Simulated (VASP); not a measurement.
# TiO2 (P4_2/mnm) in VASP: further runs, part 2 of 2

VASP 6.6.1. The steps go on from the part before.

## (3) Single point, PBE

This run uses another cell than the first one, of 10.29 Å³/atom.

Contents of INCAR:

```
SYSTEM = TiO2
ALGO = Normal ; EDIFF = 1E-6
ENCUT = 600 ; GGA = PE
GGA_COMPAT = .FALSE. ; ISIF = 2
ISMEAR = 0 ; LASPH = .TRUE.
LCHARG = .FALSE. ; LREAL = .FALSE.
LWAVE = .FALSE. ; NBANDS = 33
NELM = 120 ; PREC = Accurate
SIGMA = 0.05
```

Contents of KPOINTS:

```
k-points
0
G
  4 4 6
  0 0 0
```

Contents of POSCAR:

```
TiO2
1.0
    4.5922000000      0.0000000000      0.0000000000
    0.0000000000      4.5922000000      0.0000000000
    0.0000000000      0.0000000000      2.9278260000
Ti O
2 4
Direct
    0.0000000000      0.0000000000      0.0000000000
    0.5000000000      0.5000000000      0.5000000000
    0.3049600000      0.3049600000      0.0000000000
    0.1950400000      0.8049600000      0.5000000000
    0.6950400000      0.6950400000      0.0000000000
    0.8049600000      0.1950400000      0.5000000000
```

Potentials or basis: VASP PAW PBE potentials, release 64 (Ti_sv, O).

The run is started by

```sh
$ cat potpaw_PBE.64/Ti_sv/POTCAR potpaw_PBE.64/O/POTCAR > POTCAR
$ mpirun -np 1 vasp_std > vasp.out
```

OUTCAR:

```text
SYSTEM = TiO2
   EDIFF = 1E-6
   ENCUT = 600
   GGA = PE
   ISIF = 2
   ISMEAR = 0
   LASPH = .TRUE.
   LREAL = .FALSE.
   NELM = 120
   PREC = Accurate

 ion  position               nearest neighbor table
   1  0.000  0.000  0.000-   4 1.94   6 1.94   4 1.94   6 1.94   5 1.98   3 1.98
   2  0.500  0.500  0.500-   3 1.94   5 1.94   3 1.94   5 1.94   4 1.98   6 1.98
   3  0.305  0.305  0.000-   2 1.94   2 1.94   1 1.98
   4  0.195  0.805  0.500-   1 1.94   1 1.94   2 1.98
   5  0.695  0.695  0.000-   2 1.94   2 1.94   1 1.98
   6  0.805  0.195  0.500-   1 1.94   1 1.94   2 1.98

  LATTYP: Found a simple tetragonal cell.
 ALAT       =     4.5922000000
 C/A-ratio  =     0.6375650015

  Lattice vectors:

 A1 = (   4.5922000000,   0.0000000000,   0.0000000000)
 A2 = (   0.0000000000,   4.5922000000,   0.0000000000)
 A3 = (   0.0000000000,   0.0000000000,   2.9278260000)

Analysis of symmetry for initial positions (statically):
=====================================================================
 Subroutine PRICEL returns:
 Original cell was already a primitive cell.

 Routine SETGRP: Setting up the symmetry group for a
 simple tetragonal supercell.

 Subroutine GETGRP returns: Found 16 space group operations
 (whereof  8 operations were pure point group operations)
 out of a pool of 16 trial point group operations.

The static configuration has the point symmetry D_2h.
 The point group associated with its full space group is D_4h.

Analysis of symmetry for dynamics (positions and initial velocities):
=====================================================================
 Subroutine PRICEL returns:
 Original cell was already a primitive cell.

 Routine SETGRP: Setting up the symmetry group for a
 simple tetragonal supercell.
[... 130 lines left out ...]
   IALGO  =     38    algorithm
   IMIX   =      4    mixing-type and parameters
     AMIX     =   0.40;   BMIX     =  1.00
     AMIX_MAG =   1.60;   BMIX_MAG =  1.00
  volume/ion in A,a.u.               =      10.29        69.44
  Fermi-wavevector in a.u.,A,eV,Ry     =   1.505311  2.844626 30.830282  2.265962
  Thomas-Fermi vector in A             =   2.616177
   LORBIT       =      0    0 simple, 1 ext, 2 COOP (PROOUT), +10 PAW based schemes
   GGA     = PE    functional components
   LHFCALC =     F    Hartree Fock is set to
   AEXX    =    0.0000 exact exchange contribution
   IVDW    =     0    specifies the selected vdW correction
   LEPSILON=     F    determine dielectric tensor
   LRPA    =     F    only Hartree local field effects (RPA)
 non-spin polarized calculation
 Gauss-broadening in eV      SIGMA  =   0.05
  energy-cutoff  :      600.00
  volume of cell :       61.74
 maximum number of plane-waves:      2076
 NGX is ok and might be reduce to    40

 number of electron      47.9999993 magnetization

 Free energy of the ion-electron system (eV)
  ---------------------------------------------------
  ext. energy  EPLUGINS =         0.00000000
  ---------------------------------------------------
  free energy    TOTEN  =       -53.61632053 eV

  energy without entropy =      -53.61632053  energy(sigma->0) =      -53.61632053

 E-fermi :   5.1311     XC(G=0): -11.4674

 val. band max:        4.9251663154   @ k =   0.0000   0.0000   0.0000
 cond. band min:       6.8403681120   @ k =   0.0000   0.0000   0.0000
 fundamental gap:      1.9152017965
 Fermi energy:         5.1311425373

 k-point     1 :       0.0000    0.0000    0.0000
  band No.  band energies     occupation
      1     -51.9118      2.00000
      2     -51.8940      2.00000
      3     -28.2330      2.00000
      4     -28.2330      2.00000
      5     -28.0589      2.00000
      6     -28.0589      2.00000
[... 853 lines left out ...]
     32      10.9318      0.00000
     33      11.1531      0.00000

------------------------ aborting loop because EDIFF is reached ----------------------------------------

  FORCE on cell =-STRESS in cart. coord.  units (eV):
  Direction    XX          YY          ZZ          XY          YZ          ZX
  --------------------------------------------------------------------------------------
  -------------------------------------------------------------------------------------
  Total        3.0179823      3.0179823      4.1893055      0.0000000      0.0000000      0.0000000
  in kB       78.3141835     78.3141835    108.7090657      0.0000000      0.0000000      0.0000000
  external PRESSURE =      88.4458109 kB  Pullay stress =       0.0000000 kB

 VOLUME and BASIS-vectors are now :
 -----------------------------------------------------------------------------
  energy-cutoff  :      600.00
  volume of cell :       61.74
      direct lattice vectors                 reciprocal lattice vectors
     4.592200000  0.000000000  0.000000000     0.217760550  0.000000000  0.000000000
     0.000000000  4.592200000  0.000000000     0.000000000  0.217760550  0.000000000
     0.000000000  0.000000000  2.927826000     0.000000000  0.000000000  0.341550352

 POSITION                                       TOTAL-FORCE (eV/Angst)
 -----------------------------------------------------------------------------------
      0.00000      0.00000      0.00000        -0.000000      0.000000      0.000000
      2.29610      2.29610      1.46391        -0.000000      0.000000      0.000000
      1.40044      1.40044      0.00000        -0.136230     -0.136230     -0.000000
      0.89566      3.69654      1.46391         0.136230     -0.136230      0.000000
      3.19176      3.19176      0.00000         0.136230      0.136230      0.000000
      3.69654      0.89566      1.46391        -0.136230      0.136230      0.000000
 -----------------------------------------------------------------------------------
    total drift:                               -0.000000     -0.000000     -0.000000

  FREE ENERGIE OF THE ION-ELECTRON SYSTEM (eV)
  ---------------------------------------------------
  free  energy   TOTEN  =       -53.6163205251 eV

  energy  without entropy=      -53.6163205251  energy(sigma->0) =      -53.61632053
```

OSZICAR:

```text
N       E                     dE             d eps       ncg     rms          rms(c)
DAV:   1     0.693305535316E+03    0.69331E+03   -0.26517E+04  1584   0.190E+03
DAV:   2     0.331672160372E+02   -0.66014E+03   -0.61117E+03  1728   0.541E+02
DAV:   3    -0.652529550929E+02   -0.98420E+02   -0.96348E+02  2087   0.199E+02
DAV:   4    -0.707472400928E+02   -0.54943E+01   -0.54817E+01  2350   0.445E+01
DAV:   5    -0.709297232900E+02   -0.18248E+00   -0.18246E+00  2075   0.673E+00    0.320E+01
DAV:   6    -0.539110390173E+02    0.17019E+02   -0.74300E+01  2078   0.892E+01    0.110E+01
DAV:   7    -0.538643228627E+02    0.46716E-01   -0.12851E+01  1985   0.324E+01    0.937E+00
DAV:   8    -0.536920065069E+02    0.17232E+00   -0.49507E-01  1948   0.615E+00    0.667E+00
DAV:   9    -0.537202800039E+02   -0.28273E-01   -0.98066E-01  2053   0.115E+01    0.301E+00
DAV:  10    -0.536300144001E+02    0.90266E-01   -0.48396E-01  1989   0.737E+00    0.105E+00
DAV:  11    -0.536169714321E+02    0.13043E-01   -0.36168E-02  2135   0.138E+00    0.349E-01
DAV:  12    -0.536165625172E+02    0.40891E-03   -0.47682E-03  1788   0.492E-01    0.128E-01
DAV:  13    -0.536163211514E+02    0.24137E-03   -0.98786E-04  2121   0.344E-01    0.281E-02
DAV:  14    -0.536163230300E+02   -0.18786E-05   -0.10008E-04  2022   0.860E-02    0.193E-02
DAV:  15    -0.536163196588E+02    0.33711E-05   -0.12615E-05  1879   0.420E-02    0.433E-03
DAV:  16    -0.536163205251E+02   -0.86630E-06   -0.15481E-06  1180   0.990E-03
   1 F= -.53616321E+02 E0= -.53616321E+02  d E =-.125296E-10
```

stdout:

```text
POSCAR found type information on POSCAR TiO
 POSCAR found :  2 types and       6 ions
 scaLAPACK will be used
 LDA part: xc-table for (Slater+PW92), standard interpolation
 POSCAR, INCAR and KPOINTS ok, starting setup
 FFT: planning ... GRIDC
 FFT: planning ... GRID_SOFT
 FFT: planning ... GRID
 WAVECAR not read
 entering main loop
```

Run time: 72 s. Hardware: 1 thread of Intel Xeon 8481C, shared host; peak memory 0.21 GiB.

What came out:

```
Free energy            : -53.6163 eV
Pressure               : 8.8 GPa
Largest force          : 0.193 eV/Å
Band gap on the k mesh : 1.92 eV
```

Forces on the atoms (eV/Å):
```
Ti   0.000  0.000  0.000
Ti   0.000  0.000  0.000
O   -0.136 -0.136  0.000
O    0.136 -0.136  0.000
O    0.136  0.136  0.000
O   -0.136  0.136  0.000
```

Stress tensor (GPa, compression positive):
```
 7.83  0.00  0.00
 0.00  7.83  0.00
 0.00  0.00 10.87
```

Caveat: the cell stands under pressure. As with any semilocal functional, this PBE gap is likely too small.
